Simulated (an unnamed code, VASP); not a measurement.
BaHfO3: VASP beside the unnamed code

POSCAR

```
BaHfO3
1.0
    4.1352881831      0.0000000000      0.0000000000
    0.0000000000      4.1352881831      0.0000000000
    0.0000000000      0.0000000000      4.1990261357
Ba Hf O
1 1 3
Direct
    0.0000000000      0.0000000000      0.0000000000
    0.5000000000      0.5000000000      0.5000000000
    0.5000000000      0.5000000000      0.0000000000
    0.5000000000      0.0000000000      0.5000000000
    0.0000000000      0.5000000000      0.5000000000
```

Contents of INCAR.step1:

```
ALGO = Normal ; EDIFF = 1E-5
ENCUT = 520 ; GGA = PE
ISIF = 2 ; ISMEAR = 0
KPAR = 4 ; LASPH = True
LREAL = False ; LWAVE = True
NBANDS = 27 ; NELM = 80
PREC = Accurate ; SIGMA = 0.01
```

File INCAR.step2:

```
ALGO = Normal ; EDIFF = 1E-6
ENCUT = 520 ; GGA = PE
HFSCREEN = 0.2079 ; ISIF = 2
ISMEAR = 0 ; ISTART = 1
KPAR = 4 ; LASPH = True
LCHARG = True ; LHFCALC = True
LREAL = False ; LVHAR = True
LWAVE = False ; NBANDS = 27
NELM = 80 ; PREC = Accurate
PRECFOCK = Fast ; SIGMA = 0.01
```

Contents of KPOINTS:

```
k-points
0
Gamma
  4 4 4
```

Input for the unnamed code:

```yaml
crystal:
  lattice:
    - [4.1352881831, 0.0, 0.0]
    - [0.0, 4.1352881831, 0.0]
    - [0.0, 0.0, 4.1990261357]
  atoms:
    - { symbol: Ba, position: [0.0, 0.0, 0.0] }
    - { symbol: Hf, position: [0.5, 0.5, 0.5] }
    - { symbol: O, position: [0.5, 0.5, 0.0] }
    - { symbol: O, position: [0.5, 0.0, 0.5] }
    - { symbol: O, position: [0.0, 0.5, 0.5] }
kpoints:
  mp_grid: { grid: [4, 4, 4] }
  band_path:
    path: [[0.0, 0.0, 0.0], [0.0, 0.5, 0.0], [0.5, 0.5, 0.0], [0.5, 0.5, 0.5]]
    npoints: 1
hamiltonian:
  xc: hse06
scf:
  occupations: { method: fixed }
  n_extra_bands: 5
output:
  forces: true
  stress: true
  eigenvalues: true
```

Change from the starting cell: epitaxial_xy strain -1.0%.

Alike in both runs: task single point; functional HSE06; k mesh 4 × 4 × 4; no spin polarisation.

|  | VASP | unnamed code |
| --- | --- | --- |
| version | VASP 6.6.1 | unnamed code |
| potentials or method | VASP PAW PBE potentials, release 64 (Ba_sv, Hf_pv, O) | plane waves, PAW |
| plane-wave cutoff (eV) | 520 | 420 |
| occupations | gaussian, width 0.01 eV | fixed |
| valence electrons in the cell | 38 | 54 |

```tsv
	VASP	unnamed code	unnamed code less VASP
gap on the k mesh at the Fermi level (eV)	5.03	5.16	+0.129
pressure (GPa)	1.2	2.4	+1.23
traceless stress, the component that is largest in VASP (GPa)	-2.61	-2.67	-0.055
```

VASP's potentials hold 38 valence electrons a cell and the unnamed code's 54, so a difference there can come from the potentials and not from the codes. The unnamed code's warnings: stress exchange threshold loose, stress scf threshold loose.

Spin-orbit coupling is off throughout.

Run times:

|  | VASP | unnamed code |
| --- | --- | --- |
| wall time | not given | 65 s |
| run on | 4 cores (one MPI rank each) | 2 threads |
| processor | AMD EPYC 7R43 (Zen 3) | AMD EPYC 7R13 (Zen 3) |
| GPUs | none | 1 NVIDIA H100 GPU |
| launch command | `mpirun -np 4 vasp_std > vasp.out` | not recorded |

Each time is that of a single run on a shared host, so it is rough. A run may also have computed things that aren't shown. The unnamed code was a development build.
